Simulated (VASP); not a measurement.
# C (P1) in VASP: single point with r2SCAN

Aim: the single point of C with r2SCAN.

Program: VASP 6.6.1. These are calculated values, not measurements. Logs are shortened: lines on timing, memory, paths and dates and some standing lists are left out, and cuts for length are marked.

**1. The cell of the first run**

The typed cell holds 8 atoms: a = 2.537 Å, b = 2.515 Å, c = 8.145 Å, α = 90.42°, β = 90.33°, γ = 119.21°.

**2. Single point, r2SCAN (atoms moved at random and the cell strained at random)**

Input file POSCAR:

```
C
1.0
    2.5373036528      0.0238241147     -0.0071681284
   -1.2480195378      2.1832473850     -0.0091602211
   -0.0234108949     -0.0480614746      8.1447034307
C
8
Direct
    0.0837925009     -0.0788875057      0.0828686013
    0.2309580368      0.1610571195      0.5815275437
   -0.1846094499     -0.2153992205      0.4202808975
   -0.2535317260     -0.0361660799      0.9156036684
    0.2649699568      0.5422534322      0.1371627903
    0.6062308770      0.2970219589      0.6761900702
    0.3204137120      0.8446251260      0.3182898222
    0.9317760925      0.4854951695      0.8680766065
```

Input file INCAR.step1:

```
SYSTEM = C
  ALGO = Normal
  EDIFF = 1E-4
  ENCUT = 520
  GGA = PE
  ISMEAR = 0
  LASPH = .TRUE.
  LCHARG = .FALSE.
  LREAL = .FALSE.
  LWAVE = .TRUE.
  NBANDS = 26
  NELM = 80
  PREC = Accurate
  SIGMA = 0.05
```

Input file INCAR.step2:

```
SYSTEM = C
  ALGO = Normal
  EDIFF = 1E-6
  ENCUT = 520
  ISIF = 2
  ISMEAR = 0
  ISTART = 1
  LASPH = .TRUE.
  LCHARG = .FALSE.
  LMIXTAU = .TRUE.
  LREAL = .FALSE.
  LWAVE = .FALSE.
  METAGGA = R2SCAN
  NBANDS = 26
  NELM = 80
  PREC = Accurate
  SIGMA = 0.05
```

Input file KPOINTS:

```
k-points
0
G
  12 12 4
  0 0 0
```

Potentials or basis: VASP PAW PBE potentials, release 64 (C).

Command:

```
$ cat potpaw_PBE.64/C/POTCAR > POTCAR
$ cp INCAR.step1 INCAR
$ mpirun -np 1 vasp_std > vasp.out
$ cp INCAR.step2 INCAR
$ mpirun -np 1 vasp_std > vasp.out
```

OUTCAR:

```text
SYSTEM = C
   EDIFF = 1E-6
   ENCUT = 520
   ISIF = 2
   ISMEAR = 0
   ISTART = 1
   LASPH = .TRUE.
   LREAL = .FALSE.
   METAGGA = R2SCAN
   NELM = 80
   PREC = Accurate

 ion  position               nearest neighbor table
   1  0.084  0.921  0.083-   5 1.32   5 1.46   4 1.64   5 1.87   8 1.99   7 2.04
   2  0.231  0.161  0.582-   6 1.13   3 1.65   6 1.94   3 2.04
   3  0.815  0.785  0.420-   7 1.48   7 1.57   2 1.65   2 2.04
   4  0.746  0.964  0.916-   8 1.22   8 1.54   1 1.64   8 1.85
   5  0.265  0.542  0.137-   1 1.32   1 1.46   7 1.63   1 1.87
   6  0.606  0.297  0.676-   2 1.13   8 1.72   2 1.94
   7  0.320  0.845  0.318-   3 1.48   3 1.57   5 1.63   1 2.04
   8  0.932  0.485  0.868-   4 1.22   4 1.54   6 1.72   4 1.85   1 1.99

  LATTYP: Found a triclinic cell.
 ALAT       =     2.5147973717
 B/A-ratio  =     1.7329254860
 C/A-ratio  =     3.2387813708
 COS(alpha) =     0.0008844131
 COS(beta)  =     0.0073388749
 COS(gamma) =     0.8612469825

  Lattice vectors:

 A1 = (   1.2480195378,  -2.1832473850,   0.0091602211)
 A2 = (   3.7853231906,  -2.1594232703,   0.0019920927)
 A3 = (  -0.0234108949,  -0.0480614746,   8.1447034307)

Analysis of symmetry for initial positions (statically):
=====================================================================
 Subroutine PRICEL returns:
 Original cell was already a primitive cell.

 Routine SETGRP: Setting up the symmetry group for a
 triclinic supercell.

 Subroutine GETGRP returns: Found  1 space group operations
 (whereof  1 operations were pure point group operations)
 out of a pool of  2 trial point group operations.

The static configuration has the point symmetry C_1 .

Analysis of symmetry for dynamics (positions and initial velocities):
=====================================================================
 Subroutine PRICEL returns:
 Original cell was already a primitive cell.

 Routine SETGRP: Setting up the symmetry group for a
 triclinic supercell.

 Subroutine GETGRP returns: Found  1 space group operations
 (whereof  1 operations were pure point group operations)
 out of a pool of  2 trial point group operations.

The dynamic configuration has the point symmetry C_1 .

 Subroutine INISYM returns: Found  1 space group operations
 (whereof  1 operations are pure point group operations),
 and found     1 'primitive' translations

----------------------------------------------------------------------------------------
[... 110 lines left out ...]
   NFREE  =      0    steps in history (QN), initial steepest desc. (CG)
   ISIF   =      2    stress and relaxation
   ISYM   =      2    0-nonsym 1-usesym 2-fastsym
   POTIM  = 0.5000    time-step for ionic-motion
   TEBEG  =    0.0;   TEEND  =   0.0 temperature during run
   PSTRESS=    0.0 pullay stress
   NELECT =      32.0000    total number of electrons
   NUPDOWN=      -1.0000    fix difference up-down
   EMIN   =  10.00;   EMAX   =-10.00  energy-range for DOS
   EFERMI =   0.00;   METHOD = LEGACY
   ISMEAR =     0;   SIGMA  =   0.05  broadening in eV -4-tet -1-fermi 0-gaus
   EFERMI_NEDOS =   21; number of points for ismear=-14 and -15
   IALGO  =     38    algorithm
   IMIX   =      4    mixing-type and parameters
     AMIX     =   0.40;   BMIX     =  1.00
     AMIX_MAG =   1.60;   BMIX_MAG =  1.00
  volume/ion in A,a.u.               =       5.67        38.26
  Fermi-wavevector in a.u.,A,eV,Ry     =   1.457379  2.754046 28.898132  2.123953
  Thomas-Fermi vector in A             =   2.574187
   LORBIT       =      0    0 simple, 1 ext, 2 COOP (PROOUT), +10 PAW based schemes
   METAGGA = R2SCAN    functional components
   LHFCALC =     F    Hartree Fock is set to
   AEXX    =    0.0000 exact exchange contribution
   IVDW    =     0    specifies the selected vdW correction
   LEPSILON=     F    determine dielectric tensor
   LRPA    =     F    only Hartree local field effects (RPA)
 non-spin polarized calculation
 Gauss-broadening in eV      SIGMA  =   0.05
  energy-cutoff  :      520.00
  volume of cell :       45.36
 maximum number of plane-waves:      1238
   NGX =  9   NGY =  9   NGZ = 31

 number of electron      32.0000001 magnetization

 Free energy of the ion-electron system (eV)
  ---------------------------------------------------
  ext. energy  EPLUGINS =         0.00000000
  ---------------------------------------------------
  free energy    TOTEN  =       -59.03023794 eV

  energy without entropy =      -59.02867723  energy(sigma->0) =      -59.02945759

 E-fermi :  10.8417     XC(G=0): -14.3714

 val. band max:       10.8344634993   @ k =   0.4167   0.3333   0.5000
 cond. band min:      10.8514338304   @ k =   0.0000   0.3333  -0.0000
 fundamental gap:      0.0169703311
 Fermi energy:        10.8417274763

 k-point     1 :       0.0000    0.0000    0.0000
  band No.  band energies     occupation
      1     -14.3123      2.00000
      2     -11.1762      2.00000
      3     -10.9626      2.00000
      4      -7.1583      2.00000
      5      -4.2585      2.00000
      6       1.4921      2.00000
[... 685 lines left out ...]
     25      21.0918      0.00000
     26      21.3241      0.00000

 [... further k-points ...]

------------------------ aborting loop because EDIFF is reached ----------------------------------------

  FORCE on cell =-STRESS in cart. coord.  units (eV):
  Direction    XX          YY          ZZ          XY          YZ          ZX
  --------------------------------------------------------------------------------------
  -------------------------------------------------------------------------------------
  Total       12.5560544     27.7605586     22.2353308     -0.2237307    -10.5154709      1.3513371
  in kB      443.5132309    980.5767551    785.4110146     -7.9027639   -371.4343949     47.7328216
  external PRESSURE =     736.5003335 kB  Pullay stress =       0.0000000 kB

 VOLUME and BASIS-vectors are now :
 -----------------------------------------------------------------------------
  energy-cutoff  :      520.00
  volume of cell :       45.36
      direct lattice vectors                 reciprocal lattice vectors
     2.537303653  0.023824115 -0.007168128     0.392021857  0.224103496  0.002449239
    -1.248019538  2.183247385 -0.009160221    -0.004270346  0.455603449  0.002676218
    -0.023410895 -0.048061475  8.144703431     0.000340214  0.000709643  0.122784344

 POSITION                                       TOTAL-FORCE (eV/Angst)
 -----------------------------------------------------------------------------------
     -0.93890      2.00903      0.66590       -10.524131      4.079331     -0.947718
      0.37139      0.32918      4.73324       -13.792063     -4.779432    -10.989503
      1.07986      1.71220      3.41003         1.914818      2.585255     -2.408719
      0.66970      2.07807      7.44314         5.344719    -13.090769      3.458523
     -0.00764      1.18359      1.11028         4.564358      0.457077      6.966228
      1.15167      0.63042      5.50030        13.583550      4.062470     10.050768
     -0.24857      1.83636      2.58234         2.871930     -3.541973      3.617598
      1.73797      1.04043      7.05910        -3.963182     10.228040     -9.747177
 -----------------------------------------------------------------------------------
    total drift:                                0.000178      0.000418     -0.000215

  FREE ENERGIE OF THE ION-ELECTRON SYSTEM (eV)
  ---------------------------------------------------
  free  energy   TOTEN  =       -59.0302379437 eV

  energy  without entropy=      -59.0286772336  energy(sigma->0) =      -59.02945759
```

OUTCAR.step1:

```text
SYSTEM = C
   EDIFF = 1E-4
   ENCUT = 520
   GGA = PE
   ISMEAR = 0
[... 945 lines left out ...]
     -0.00764      1.18359      1.11028         4.548143      0.219589      6.739059
      1.15167      0.63042      5.50030        13.763208      4.228844     10.421720
     -0.24857      1.83636      2.58234         2.815368     -3.378070      3.395365
      1.73797      1.04043      7.05910        -3.828757     10.349776     -9.524187
 -----------------------------------------------------------------------------------
    total drift:                               -0.000567      0.000108     -0.001087

  FREE ENERGIE OF THE ION-ELECTRON SYSTEM (eV)
  ---------------------------------------------------
  free  energy   TOTEN  =       -53.9294360425 eV

  energy  without entropy=      -53.9276843921  energy(sigma->0) =      -53.92856022
```

Wall time 7.8 min (1 thread of Intel Xeon 6975P-C (Granite Rapids), shared host); peak memory 0.33 GiB.

Results:

```
Free energy            : -59.0302 eV
Pressure               : 73.7 GPa
Largest force          : 18.271 eV/Å
Band gap on the k mesh : zero (bands 16 and 17 overlap by 1.76 eV)
```

Forces in eV/Å, atoms in the order of the input:
```
C   -10.524   4.079  -0.948
C   -13.792  -4.779 -10.990
C     1.915   2.585  -2.409
C     5.345 -13.091   3.459
C     4.564   0.457   6.966
C    13.584   4.062  10.051
C     2.872  -3.542   3.618
C    -3.963  10.228  -9.747
```

Caveat: the cell differs from its parent crystal (atoms moved at random and the cell strained at random); the stress differs along the axes, from 44 to 98 GPa; the PAW data sets were made with another functional, which shifts forces and pressure a little.
